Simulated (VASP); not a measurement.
Input of a VASP 6.6.1 run:

Contents of INCAR:

```
SYSTEM = Be3TeSe2
  PREC = Accurate
  ENCUT = 600
  EDIFF = 1E-7
  ISMEAR = 0
  SIGMA = 0.15
  LREAL = .FALSE.
  LASPH = .TRUE.
  NELM = 120
  ALGO = Normal
  ISIF = 3
  LWAVE = .FALSE.
  LCHARG = .FALSE.
  GGA = PE
  IBRION = 2
  NSW = 36
  EDIFFG = -0.08
  GGA_COMPAT = .FALSE.
  NELMIN = 4
```

The input KPOINTS:

```
Automatic mesh
0
G
  3 3 2
  0 0 0
```

Contents of POSCAR:

```
Be3TeSe2
1.0
    4.0869977300      0.0000000000      0.0000000000
   -2.0434988600      3.5394438600      0.0000000000
    0.0000000000      0.0000000000      7.8585351700
Be Te Se
3 1 2
Direct
    0.3333333300      0.6666666700      0.8205125400
    0.3333333300      0.6666666700      0.1794874600
    0.3333333300      0.6666666700      0.0000000000
    0.0000000000      0.0000000000      0.0000000000
    0.0000000000      0.0000000000      0.3750980300
    0.0000000000      0.0000000000      0.6249019700
```

Potentials or basis: VASP PAW PBE potentials, release 64 (Be, Te, Se).

Run with:

```sh
$ cat potpaw_PBE.64/Be/POTCAR potpaw_PBE.64/Te/POTCAR potpaw_PBE.64/Se/POTCAR > POTCAR
$ mpirun -np 1 vasp_std > vasp.out
```

What does it give for the space group after relaxing (to 0.1 Å)?

P-6m2 (No. 187).

Estimate the relaxed cell.

a = 3.813 Å, b = 3.813 Å, c = 15.316 Å, α = 90.00°, β = 90.00°, γ = 120.00°.

Forces on the atoms (eV/Å):
```
Be   0.000  0.000 -0.033
Be   0.000  0.000  0.033
Be   0.000  0.000  0.000
Te   0.000  0.000  0.000
Se   0.000  0.000  0.035
Se   0.000  0.000 -0.035
```

Caveat: the k points lie up to 0.63 Å⁻¹ apart in the final cell; the relaxation stopped at a loose force limit of 0.08 eV/Å, so its end isn't a converged minimum.

Timing: the PBE cell relaxation behind this (6 atoms in its input) took 9.2 min (wall time) on one MPI rank of Intel Xeon (Emerald Rapids). The host was shared with other jobs, which can slow a run.
